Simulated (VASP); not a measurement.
# Hf2Mg (P6/mmm) in VASP: notebook

Runs on Hf2Mg. Level: PBE. Tasks: single point, relaxation of cell and atoms.

Program: VASP 6.6.1. These are calculated values, not measurements. Logs are shortened: lines on timing, memory, paths and dates and some standing lists are left out, and cuts for length are marked.

## 1. The cell of the first run

Symmetry: P6/mmm, No. 191, hexagonal system. Conventional cell: a = 3.870 Å, b = 3.870 Å, c = 4.178 Å, α = 90.00°, β = 90.00°, γ = 120.00°. Mg (site symmetry 6/mmm) has 12 Hf at 3.06 Å and 6 Mg at 3.87 Å within 4.0 Å. Hf (site symmetry -6m2) has 3 Hf at 2.23 Å and 6 Mg at 3.06 Å within 3.1 Å.

## 2. Single point, PBE

INCAR reads:

```
PREC = Accurate
ENCUT = 600
EDIFF = 1E-6
ISMEAR = 0
SIGMA = 0.1
LREAL = False
LASPH = True
NELM = 120
ALGO = Normal
ISIF = 2
LWAVE = False
LCHARG = True
GGA = PE
LELF = True
LVHAR = True
NBANDS = 18
GGA_COMPAT = False
```

KPOINTS reads:

```
Automatic mesh
0
Gamma
  6 6 4
```

POSCAR reads:

```
Hf2Mg
1.0
    3.8695607482      0.0000000000      0.0000000000
   -1.9347803741      3.3511379095      0.0000000000
    0.0000000000      0.0000000000      4.1780971534
Mg Hf
1 2
Direct
    0.0000000000      0.0000000000      0.0000000000
    0.3333333333      0.6666666667      0.5000000000
    0.6666666667      0.3333333333      0.5000000000
```

Potentials or basis: VASP PAW PBE potentials, release 64 (Mg, Hf_pv).

The run is started by

```bash
cat potpaw_PBE.64/Mg/POTCAR potpaw_PBE.64/Hf_pv/POTCAR > POTCAR
mpirun -np 1 vasp_std > vasp.out
```

OUTCAR:

```text
PREC = Accurate
   ENCUT = 600
   EDIFF = 1E-6
   ISMEAR = 0
   LREAL = False
   LASPH = True
   NELM = 120
   ISIF = 2
   GGA = PE

 ion  position               nearest neighbor table
   1  0.000  0.000  0.000-   2 3.06   3 3.06   2 3.06   3 3.06   3 3.06   3 3.06   2 3.06   2 3.06
                             3 3.06   3 3.06   2 3.06   2 3.06
   2  0.333  0.667  0.500-   3 2.23   3 2.23   3 2.23   1 3.06   1 3.06   1 3.06   1 3.06   1 3.06
                             1 3.06
   3  0.667  0.333  0.500-   2 2.23   2 2.23   2 2.23   1 3.06   1 3.06   1 3.06   1 3.06   1 3.06
                             1 3.06

  LATTYP: Found a hexagonal cell.
 ALAT       =     3.8695607482
 C/A-ratio  =     1.0797342193

  Lattice vectors:

 A1 = (   3.8695607482,   0.0000000000,   0.0000000000)
 A2 = (  -1.9347803741,   3.3511379095,   0.0000000000)
 A3 = (   0.0000000000,   0.0000000000,   4.1780971534)

Analysis of symmetry for initial positions (statically):
=====================================================================
 Subroutine PRICEL returns:
 Original cell was already a primitive cell.

 Routine SETGRP: Setting up the symmetry group for a
 hexagonal supercell.

 Subroutine GETGRP returns: Found 24 space group operations
 (whereof 24 operations were pure point group operations)
 out of a pool of 24 trial point group operations.

The static configuration has the point symmetry D_6h.

Analysis of symmetry for dynamics (positions and initial velocities):
=====================================================================
 Subroutine PRICEL returns:
 Original cell was already a primitive cell.

 Routine SETGRP: Setting up the symmetry group for a
 hexagonal supercell.

 Subroutine GETGRP returns: Found 24 space group operations
 (whereof 24 operations were pure point group operations)
 out of a pool of 24 trial point group operations.

The dynamic configuration has the point symmetry D_6h.

 Subroutine INISYM returns: Found 24 space group operations
 (whereof 24 operations are pure point group operations),
 and found     1 'primitive' translations

----------------------------------------------------------------------------------------

                                     Primitive cell

  volume of cell :      54.1792

  direct lattice vectors                    reciprocal lattice vectors
     3.869560748  0.000000000  0.000000000     0.258427265  0.149203051  0.000000000
    -1.934780374  3.351137909  0.000000000     0.000000000  0.298406102  0.000000000
     0.000000000  0.000000000  4.178097153     0.000000000  0.000000000  0.239343405

  length of vectors
     3.869560748  3.869560748  4.178097153     0.298406102  0.298406102  0.239343405

  position of ions in fractional coordinates (direct lattice)
     0.000000000  0.000000000  0.000000000
     0.333333333  0.666666667  0.500000000
     0.666666667  0.333333333  0.500000000

  ion indices of the primitive-cell ions
   primitive index   ion index
                 1           1
                 2           2
                 3           3

----------------------------------------------------------------------------------------

 KPOINTS: Automatic mesh

Automatic generation of k-mesh.
 Grid dimensions read from file:
 generate k-points for:    6    6    4

 Generating k-lattice:

  Cartesian coordinates                     Fractional coordinates (reciprocal lattice)
     0.043071211  0.024867175  0.000000000     0.166666667 -0.000000000  0.000000000
     0.000000000  0.049734350  0.000000000     0.000000000  0.166666667  0.000000000
     0.000000000  0.000000000  0.059835851     0.000000000  0.000000000  0.250000000

  Length of vectors
     0.049734350  0.049734350  0.059835851

  Shift w.r.t. Gamma in fractional coordinates (k-lattice)
     0.000000000  0.000000000  0.000000000

 Subroutine IBZKPT returns following result:
 ===========================================

 Found     21 irreducible k-points:

 Following reciprocal coordinates:
            Coordinates               Weight
  0.000000  0.000000  0.000000      1.000000
  0.166667  0.000000  0.000000      6.000000
  0.333333  0.000000  0.000000      6.000000
  0.500000 -0.000000  0.000000      3.000000
  0.166667  0.166667  0.000000      6.000000
  0.333333  0.166667  0.000000     12.000000
[... 13 lines left out ...]
  0.333333  0.166667  0.500000     12.000000
  0.333333  0.333333  0.500000      2.000000
   k-points           NKPTS =     21   k-points in BZ     NKDIM =     21   number of bands    NBANDS=     18
   number of dos      NEDOS =    301   number of ions     NIONS =      3
   total plane-waves  NPLWV =  36864
   dimension x,y,z NGX =    32 NGY =   32 NGZ =   36
   dimension x,y,z NGXF=    64 NGYF=   64 NGZF=   72
   ions per type =               1   2
   NGX,Y,Z   is equivalent  to a cutoff of  13.75, 13.75, 14.32 a.u.
   NGXF,Y,Z  is equivalent  to a cutoff of  27.50, 27.50, 28.65 a.u.
 SYSTEM =  unknown system
   PREC   = accura    normal or accurate (medium, high low for compatibility)
   ISTART =      0    job   : 0-new  1-cont  2-samecut
   ICHARG =      2    charge: 1-file 2-atom 10-const
   ISPIN  =      1    spin polarized calculation?
   LNONCOLLINEAR =      F non collinear calculations
   LSORBIT =      F    spin-orbit coupling
   LASPH  =      T    aspherical Exc in radial PAW
   ENCUT  =  600.0 eV  44.10 Ry    6.64 a.u.   7.73  7.73  8.34*2*pi/ulx,y,z
   NELM   =    120;   NELMIN=  2; NELMDL= -5     # of ELM steps
   EDIFF  = 0.1E-05   stopping-criterion for ELM
   LREAL  =      F    real-space projection
   EDIFFG = 0.1E-04   stopping-criterion for IOM
   NSW    =      0    number of steps for IOM
   IBRION =     -1    ionic relax: 0-MD 1-quasi-New 2-CG
   NFREE  =      0    steps in history (QN), initial steepest desc. (CG)
   ISIF   =      2    stress and relaxation
   ISYM   =      2    0-nonsym 1-usesym 2-fastsym
   POTIM  = 0.5000    time-step for ionic-motion
   TEBEG  =    0.0;   TEEND  =   0.0 temperature during run
   PSTRESS=    0.0 pullay stress
   NELECT =      22.0000    total number of electrons
   NUPDOWN=      -1.0000    fix difference up-down
   EMIN   =  10.00;   EMAX   =-10.00  energy-range for DOS
   EFERMI =   0.00;   METHOD = LEGACY
   ISMEAR =     0;   SIGMA  =   0.10  broadening in eV -4-tet -1-fermi 0-gaus
   EFERMI_NEDOS =   21; number of points for ismear=-14 and -15
   IALGO  =     38    algorithm
   IMIX   =      4    mixing-type and parameters
     AMIX     =   0.40;   BMIX     =  1.00
     AMIX_MAG =   1.60;   BMIX_MAG =  1.00
  volume/ion in A,a.u.               =      18.06       121.87
  Fermi-wavevector in a.u.,A,eV,Ry     =   1.212285  2.290887 19.995612  1.469636
  Thomas-Fermi vector in A             =   2.347774
   LORBIT       =      0    0 simple, 1 ext, 2 COOP (PROOUT), +10 PAW based schemes
   GGA     = PE    functional components
   LHFCALC =     F    Hartree Fock is set to
   AEXX    =    0.0000 exact exchange contribution
   IVDW    =     0    specifies the selected vdW correction
   LEPSILON=     F    determine dielectric tensor
   LRPA    =     F    only Hartree local field effects (RPA)
 non-spin polarized calculation
 Gauss-broadening in eV      SIGMA  =   0.10
  energy-cutoff  :      600.00
  volume of cell :       54.18
 maximum number of plane-waves:      1859
 NGX is ok and might be reduce to    32
   NGX = 15   NGY = 15   NGZ = 17

 number of electron      22.0000000 magnetization

 Free energy of the ion-electron system (eV)
  ---------------------------------------------------
  ext. energy  EPLUGINS =         0.00000000
  ---------------------------------------------------
  free energy    TOTEN  =       -13.79245123 eV

  energy without entropy =      -13.76922530  energy(sigma->0) =      -13.78083827

 E-fermi :   4.8241     XC(G=0): -11.0983

 val. band max:        4.8235580761   @ k =   0.3333   0.1667   0.2500
 cond. band min:       4.8266185467   @ k =   0.1667   0.1667   0.0000
 fundamental gap:      0.0030604706
 Fermi energy:         4.8241066671

 k-point     1 :       0.0000    0.0000    0.0000
  band No.  band energies     occupation
      1     -27.5187      2.00000
      2     -27.5187      2.00000
      3     -25.5123      2.00000
      4     -23.9771      2.00000
      5     -23.4191      2.00000
      6     -23.4191      2.00000
[... 10 lines left out ...]
     17       9.5610      0.00000
     18       9.5610      0.00000

 k-point     2 :       0.1667    0.0000    0.0000
  band No.  band energies     occupation
      1     -27.6189      2.00000
      2     -27.3328      2.00000
      3     -25.4281      2.00000
      4     -24.0753      2.00000
      5     -23.6054      2.00000
      6     -23.2508      2.00000
[... 10 lines left out ...]
     17      10.4221      0.00000
     18      11.3624      0.00000

 k-point     3 :       0.3333    0.0000    0.0000
  band No.  band energies     occupation
      1     -27.8008      2.00000
      2     -26.9000      2.00000
      3     -25.2075      2.00000
      4     -24.3237      2.00000
      5     -24.0314      2.00000
      6     -22.9302      2.00000
[... 10 lines left out ...]
     17      12.1533      0.00000
     18      12.6453      0.00000

 k-point     4 :       0.5000   -0.0000    0.0000
  band No.  band energies     occupation
      1     -27.8842      2.00000
      2     -26.6316      2.00000
      3     -25.0269      2.00000
      4     -24.5181      2.00000
      5     -24.2925      2.00000
      6     -22.7760      2.00000
[... 10 lines left out ...]
     17      12.6306      0.00000
     18      12.9677      0.00000

 k-point     5 :       0.1667    0.1667    0.0000
  band No.  band energies     occupation
      1     -27.8005      2.00000
      2     -26.9484      2.00000
      3     -25.2728      2.00000
      4     -24.2514      2.00000
      5     -23.9952      2.00000
      6     -22.9555      2.00000
[... 10 lines left out ...]
     17      10.9361      0.00000
     18      11.9068      0.00000

 k-point     6 :       0.3333    0.1667    0.0000
  band No.  band energies     occupation
      1     -27.9802      2.00000
      2     -26.3794      2.00000
      3     -25.0272      2.00000
      4     -24.5681      2.00000
      5     -24.5177      2.00000
      6     -22.6547      2.00000
[... 10 lines left out ...]
     17      10.9841      0.00000
     18      13.5243      0.00000

 k-point     7 :       0.3333    0.3333    0.0000
  band No.  band energies     occupation
      1     -28.0975      2.00000
      2     -25.4819      2.00000
      3     -25.4819      2.00000
      4     -24.7759      2.00000
      5     -24.7759      2.00000
      6     -22.4785      2.00000
[... 10 lines left out ...]
     17      10.0219      0.00000
     18      13.3806      0.00000

 k-point     8 :       0.0000    0.0000    0.2500
  band No.  band energies     occupation
      1     -27.5177      2.00000
      2     -27.5177      2.00000
      3     -25.5300      2.00000
      4     -23.9843      2.00000
      5     -23.4186      2.00000
      6     -23.4186      2.00000
[... 10 lines left out ...]
     17       9.3085      0.00000
     18      10.0593      0.00000
[... 166 lines left out ...]
     17      10.0841      0.00000
     18      10.9440      0.00000

 k-point    17 :       0.3333    0.0000    0.5000
  band No.  band energies     occupation
      1     -27.7988      2.00000
      2     -26.8974      2.00000
      3     -25.2372      2.00000
      4     -24.3424      2.00000
      5     -24.0293      2.00000
      6     -22.9293      2.00000
[... 10 lines left out ...]
     17      11.2390      0.00000
     18      11.4741      0.00000

 k-point    18 :       0.5000   -0.0000    0.5000
  band No.  band energies     occupation
      1     -27.8822      2.00000
      2     -26.6282      2.00000
      3     -25.0534      2.00000
      4     -24.5396      2.00000
      5     -24.2912      2.00000
      6     -22.7752      2.00000
[... 10 lines left out ...]
     17      11.5538      0.00000
     18      11.7075      0.00000

 k-point    19 :       0.1667    0.1667    0.5000
  band No.  band energies     occupation
      1     -27.7981      2.00000
      2     -26.9465      2.00000
      3     -25.3037      2.00000
      4     -24.2692      2.00000
      5     -23.9929      2.00000
      6     -22.9546      2.00000
[... 10 lines left out ...]
     17      10.8455      0.00000
     18      11.1581      0.00000

 k-point    20 :       0.3333    0.1667    0.5000
  band No.  band energies     occupation
      1     -27.9774      2.00000
      2     -26.3772      2.00000
      3     -25.0541      2.00000
      4     -24.5663      2.00000
      5     -24.5387      2.00000
      6     -22.6541      2.00000
[... 10 lines left out ...]
     17      10.6556      0.00000
     18      11.2217      0.00000

 k-point    21 :       0.3333    0.3333    0.5000
  band No.  band energies     occupation
      1     -28.0942      2.00000
      2     -25.4801      2.00000
      3     -25.4801      2.00000
      4     -24.7997      2.00000
      5     -24.7997      2.00000
      6     -22.4780      2.00000
[... 10 lines left out ...]
     17      10.3154      0.00000
     18      10.4166      0.00000

------------------------ aborting loop because EDIFF is reached ----------------------------------------

  FORCE on cell =-STRESS in cart. coord.  units (eV):
  Direction    XX          YY          ZZ          XY          YZ          ZX
  --------------------------------------------------------------------------------------
  -------------------------------------------------------------------------------------
  Total       23.2225576     23.2225576     -1.3089754      0.0000000      0.0000000      0.0000000
  in kB      686.7333327    686.7333327    -38.7087876      0.0000000      0.0000000      0.0000000
  external PRESSURE =     444.9192926 kB  Pullay stress =       0.0000000 kB

 VOLUME and BASIS-vectors are now :
 -----------------------------------------------------------------------------
  energy-cutoff  :      600.00
  volume of cell :       54.18
      direct lattice vectors                 reciprocal lattice vectors
     3.869560748  0.000000000  0.000000000     0.258427265  0.149203051  0.000000000
    -1.934780374  3.351137909  0.000000000     0.000000000  0.298406102  0.000000000
     0.000000000  0.000000000  4.178097153     0.000000000  0.000000000  0.239343405

 POSITION                                       TOTAL-FORCE (eV/Angst)
 -----------------------------------------------------------------------------------
      0.00000      0.00000      0.00000        -0.000000      0.000000      0.000000
     -0.00000      2.23409      2.08905         0.000000      0.000000      0.000000
      1.93478      1.11705      2.08905        -0.000000      0.000000      0.000000
 -----------------------------------------------------------------------------------
    total drift:                               -0.000000      0.000000      0.000000

  FREE ENERGIE OF THE ION-ELECTRON SYSTEM (eV)
  ---------------------------------------------------
  free  energy   TOTEN  =       -13.7924512317 eV

  energy  without entropy=      -13.7692253050  energy(sigma->0) =      -13.78083827
```

Run time: 23 s. Hardware: 1 thread of Intel Xeon (Emerald Rapids), shared host; peak memory 0.19 GiB.

Results:

```yaml
Free_energy: -13.7925 eV
Pressure: 44.5 GPa
Band_gap_on_the_k_mesh: zero (bands 11 and 12 overlap by 2.13 eV)
```

Stress tensor (GPa, compression positive):
```
68.67  0.00  0.00
 0.00 68.67  0.00
 0.00  0.00 -3.87
```

Levels at points of the mesh, in eV from the Fermi level:
```csv
k point,band 9,band 10,band 11,band 12,band 13,band 14
"(0.00, 0.00, 0.00)",-0.03,-0.03,1.00,1.00,2.77,4.34
"(0.50, 0.00, 0.00)",-1.31,-1.28,-1.27,-1.01,1.29,2.71
"(0.00, 0.00, 0.50)",-0.76,-0.76,0.60,1.29,1.29,3.46
"(0.50, 0.00, 0.50)",-2.14,-0.99,-0.94,0.22,1.77,2.28
```

Caveat: the k points lie up to 0.38 Å⁻¹ apart, too coarse for converged energies and pressures of a metal; spin-orbit coupling is left out, which moves the levels of the heavy elements.

(Part 1 of 2 ends here.)

The gap in the log of VASP goes by the Fermi energy; the results here count the filled bands.